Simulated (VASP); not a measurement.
# NaF (I-4m2) in VASP: settings compared, part 2 of 2

VASP 6.6.1.

### 4 Single point, HSE06 (epitaxial xy strain -3.0%)

File POSCAR:

```
NaF
1.0
    0.0000000000      2.4553235110      2.6561067367
    2.4553235110      0.0000000000      2.6561067367
    2.4553235110      2.4553235110      0.0000000000
Na F
1 1
Direct
    0.0000000000      0.0000000000      0.0000000000
    0.2500000000      0.2500000000      0.2500000000
```

File INCAR.step1:

```
SYSTEM = NaF
ALGO = Normal ; EDIFF = 1E-5
ENCUT = 520 ; GGA = PE
ISIF = 2 ; ISMEAR = 0
LASPH = .True. ; LCHARG = .False.
LREAL = .False. ; LWAVE = .True.
NBANDS = 14 ; NELM = 100
PREC = Accurate ; SIGMA = 0.01
```

File INCAR.step2:

```
SYSTEM = NaF
ALGO = Normal ; EDIFF = 1E-7
ENCUT = 520 ; GGA = PE
HFSCREEN = 0.2079 ; ISIF = 2
ISMEAR = 0 ; ISTART = 1
LASPH = .True. ; LCHARG = .False.
LHFCALC = .True. ; LREAL = .False.
LWAVE = .False. ; NBANDS = 14
NELM = 100 ; PREC = Accurate
PRECFOCK = Normal ; SIGMA = 0.01
```

File KPOINTS:

```
k-points
0
Gamma
  6 6 6
  0 0 0
```

Potentials or basis: VASP PAW PBE potentials, release 64 (Na_pv, F).

Command:

```console
cat potpaw_PBE.64/Na_pv/POTCAR potpaw_PBE.64/F/POTCAR > POTCAR
cp INCAR.step1 INCAR
mpirun -np 1 vasp_std > vasp.out
cp INCAR.step2 INCAR
mpirun -np 1 vasp_std > vasp.out
```

OUTCAR:

```text
SYSTEM = NaF
   EDIFF = 1E-7
   ENCUT = 520
   GGA = PE
   HFSCREEN = 0.2079
   ISIF = 2
   ISMEAR = 0
   ISTART = 1
   LASPH = .True.
   LHFCALC = .True.
   LREAL = .False.
   NELM = 100
   PREC = Accurate
   PRECFOCK = Normal

 ion  position               nearest neighbor table
   1  0.000  0.000  0.000-   2 2.19   2 2.19   2 2.19   2 2.19
   2  0.250  0.250  0.250-   1 2.19   1 2.19   1 2.19   1 2.19

  LATTYP: Found a body centered tetragonal cell.
 ALAT       =     3.4723518093
 C/A-ratio  =     1.5298603843

  Lattice vectors:

 A1 = (  -2.4553235110,   0.0000000000,   2.6561067367)
 A2 = (   2.4553235110,   0.0000000000,   2.6561067367)
 A3 = (   0.0000000000,   2.4553235110,  -2.6561067367)

Analysis of symmetry for initial positions (statically):
=====================================================================
 Subroutine PRICEL returns:
 Original cell was already a primitive cell.

 Routine SETGRP: Setting up the symmetry group for a
 body centered tetragonal supercell.

 Subroutine GETGRP returns: Found  8 space group operations
 (whereof  8 operations were pure point group operations)
 out of a pool of 16 trial point group operations.
[... 176 lines left out ...]
 Fermi energy:        -4.9087929106

 k-point     1 :       0.0000    0.0000    0.0000
  band No.  band energies     occupation
      1     -25.2890      2.00000
      2     -25.2466      2.00000
      3     -25.2466      2.00000
      4     -25.2353      2.00000
      5      -5.0349      2.00000
      6      -4.9706      2.00000
      7      -4.9706      2.00000
      8       2.6777      0.00000
      9      16.6694      0.00000
     10      16.8574      0.00000
     11      16.8574      0.00000
     12      17.5839      0.00000
     13      17.8793      0.00000
     14      18.8566      0.00000
[... 377 lines left out ...]
      1     -25.9717      2.00000
      2     -25.2861      2.00000
      3     -25.2622      2.00000
      4     -24.4478      2.00000
      5      -5.6883      2.00000
      6      -5.2720      2.00000
      7      -5.1721      2.00000
      8       7.0308      0.00000
      9       9.7096      0.00000
     10      12.3591      0.00000
     11      14.3568      0.00000
     12      15.4964      0.00000
     13      19.0019      0.00000
     14      22.0589      0.00000

 [... further k-points ...]
[... 5 lines left out ...]
  --------------------------------------------------------------------------------------
  -------------------------------------------------------------------------------------
  Total        0.2866648      0.2866648      0.1823317      0.0000000      0.0000000      0.0000000
  in kB       14.3414163     14.3414163      9.1217836      0.0000000      0.0000000      0.0000000
  external PRESSURE =      12.6015387 kB  Pullay stress =       0.0000000 kB

 VOLUME and BASIS-vectors are now :
 -----------------------------------------------------------------------------
  energy-cutoff  :      520.00
  volume of cell :       32.03
      direct lattice vectors                 reciprocal lattice vectors
     0.000000000  2.455323511  2.656106737    -0.203639153  0.203639153  0.188245447
     2.455323511  0.000000000  2.656106737     0.203639153 -0.203639153  0.188245447
     2.455323511  2.455323511  0.000000000     0.203639153  0.203639153 -0.188245447

 POSITION                                       TOTAL-FORCE (eV/Angst)
 -----------------------------------------------------------------------------------
      0.00000      0.00000      0.00000        -0.000000     -0.000000      0.000000
      1.22766      1.22766      1.32805         0.000000      0.000000      0.000000
 -----------------------------------------------------------------------------------
    total drift:                               -0.000002     -0.000002     -0.000000

  FREE ENERGIE OF THE ION-ELECTRON SYSTEM (eV)
  ---------------------------------------------------
  free  energy   TOTEN  =       -10.1093075698 eV

  energy  without entropy=      -10.1093075698  energy(sigma->0) =      -10.10930757
```

OUTCAR.step1:

```text
SYSTEM = NaF
   EDIFF = 1E-5
   ENCUT = 520
   GGA = PE
   ISIF = 2
   ISMEAR = 0
[... 631 lines left out ...]
      0.00000      0.00000      0.00000        -0.000000     -0.000000     -0.000000
      1.22766      1.22766      1.32805         0.000000      0.000000      0.000000
 -----------------------------------------------------------------------------------
    total drift:                               -0.000000     -0.000000      0.000001

  FREE ENERGIE OF THE ION-ELECTRON SYSTEM (eV)
  ---------------------------------------------------
  free  energy   TOTEN  =        -8.3761277581 eV

  energy  without entropy=       -8.3761277581  energy(sigma->0) =       -8.37612776
```

OSZICAR.step1:

```text
N       E                     dE             d eps       ncg     rms          rms(c)
DAV:   1     0.113014981177E+03    0.11301E+03   -0.76534E+03   840   0.113E+03
DAV:   2    -0.330285232241E+01   -0.11632E+03   -0.10836E+03   900   0.326E+02
DAV:   3    -0.949939623137E+01   -0.61965E+01   -0.61835E+01  1086   0.718E+01
DAV:   4    -0.955701505724E+01   -0.57619E-01   -0.57617E-01   936   0.768E+00
DAV:   5    -0.955772030071E+01   -0.70524E-03   -0.70524E-03  1092   0.833E-01    0.604E+00
DAV:   6    -0.837964252213E+01    0.11781E+01   -0.41549E+00  1144   0.166E+01    0.206E+00
DAV:   7    -0.836352529753E+01    0.16117E-01   -0.38734E-02   882   0.204E+00    0.119E+00
DAV:   8    -0.837397399994E+01   -0.10449E-01   -0.43119E-02   912   0.330E+00    0.206E-01
DAV:   9    -0.837648747624E+01   -0.25135E-02   -0.86278E-03  1002   0.986E-01    0.187E-01
DAV:  10    -0.837612833822E+01    0.35914E-03   -0.32206E-03   954   0.736E-01    0.181E-02
DAV:  11    -0.837612775808E+01    0.58015E-06   -0.71406E-05  1002   0.907E-02
   1 F= -.83761278E+01 E0= -.83761278E+01  d E =-.100136E-17
```

Wall time 87 min (1 thread of AMD EPYC 7R43 (Zen 3), shared host); peak memory 0.23 GiB.

What came out:

```yaml
Free_energy: -10.1093 eV
Pressure: 1.3 GPa
Band_gap_on_the_k_mesh: 7.64 eV (least direct gap 7.65 eV)
```

Stress tensor (GPa, compression positive):
```
1.43 0.00 0.00
0.00 1.43 0.00
0.00 0.00 0.91
```

Caveat: the cell differs from its parent crystal (epitaxial xy strain -3.0%); the structure was generated, so it needn't be the stable form of NaF; the PAW data sets were made with another functional, which shifts forces and pressure a little. A k mesh can miss the band edges.

### 5 Summary

| level | cell | cutoff (eV) | grid for exact exchange (PRECFOCK) | share of exact exchange | screening parameter | gap on the mesh (eV) | pressure (GPa) |
| --- | --- | --- | --- | --- | --- | --- | --- |
| PBE | a = 3.617, b = 3.617, c = 3.472 Å, angles 61.3, 61.3, 57.4°, 2 atoms | 600 | - | - | - | 5.61 | 2.3 |
| PBE | a = 3.580, b = 3.509, c = 3.509 Å, angles 61.3, 59.3, 59.3°, 2 atoms | 600 | - | - | - | 5.73 | 3.7 |
| HSE06 | a = 3.617, b = 3.617, c = 3.472 Å, angles 61.3, 61.3, 57.4°, 2 atoms | 520 | Normal | 0.25 | 0.2079 1/Å | 7.64 | 1.3 |

Alike in all rows: task single point; potentials or basis VASP PAW PBE potentials, release 64 (Na_pv, F); no spin polarisation; k mesh 6 × 6 × 6; smearing gaussian 0.01 eV.

Caveats: the structure was generated, so it needn't be the stable form of NaF; the cell stands under pressure (at least some runs); the PAW data sets were made with another functional, which shifts forces and pressure a little (at least some runs).

Absolute energies hang on the potentials; compare differences alone.
